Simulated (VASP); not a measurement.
Input of a VASP 6.6.1 run:

INCAR

```
SYSTEM = CuNiAu
  PREC = Accurate
  ENCUT = 600
  EDIFF = 1E-6
  ISMEAR = 0
  SIGMA = 0.1
  LREAL = .False.
  LASPH = .True.
  NELM = 120
  ALGO = Normal
  ISIF = 2
  LWAVE = .False.
  LCHARG = .False.
  GGA = RP
  NBANDS = 23
  GGA_COMPAT = .False.
```

Contents of KPOINTS:

```
Automatic mesh
0
Gamma
  6 6 2
  0 0 0
```

File POSCAR:

```
CuNiAu
1.0
    2.7458229106      0.0000000000      0.0000000000
   -1.3729114553      2.3779523948      0.0000000000
    0.0000000000      0.0000000000      6.3409791168
Cu Ni Au
1 1 1
Direct
    0.0000000000      0.0000000000      0.3509230000
    0.6666666667      0.3333333333      0.6512210000
    0.3333333333      0.6666666667      0.9978560000
```

Potentials or basis: VASP PAW PBE potentials, release 64 (Cu, Ni, Au).

Launch:

```console
$ cat potpaw_PBE.64/Cu/POTCAR potpaw_PBE.64/Ni/POTCAR potpaw_PBE.64/Au/POTCAR > POTCAR
$ mpirun -np 1 vasp_std > vasp.out
```

Problem. Estimate the largest force.

Solution. 0.059 eV/Å.

Problem. Predict the band gap on the k mesh.

Solution. Zero (band 16 reaches 11.76 eV, above the bottom of band 17 at 8.11 eV).

Forces on the atoms (eV/Å):
```
Cu   0.000  0.000 -0.006
Ni   0.000  0.000  0.059
Au   0.000  0.000 -0.053
```

Caveat: the k points lie up to 0.50 Å⁻¹ apart; the PAW data sets were made with another functional, which shifts forces and pressure a little; spin-orbit coupling is left out, which moves the levels of the heavy elements. Spin polarisation is off, so any magnetic state and its effect on volume and gap are missing.

Timing: the RPBE single point behind this (3 atoms in its input) took 34 s (wall time) on one MPI rank of Intel Xeon 8259CL. The host was shared, so the time is rough.
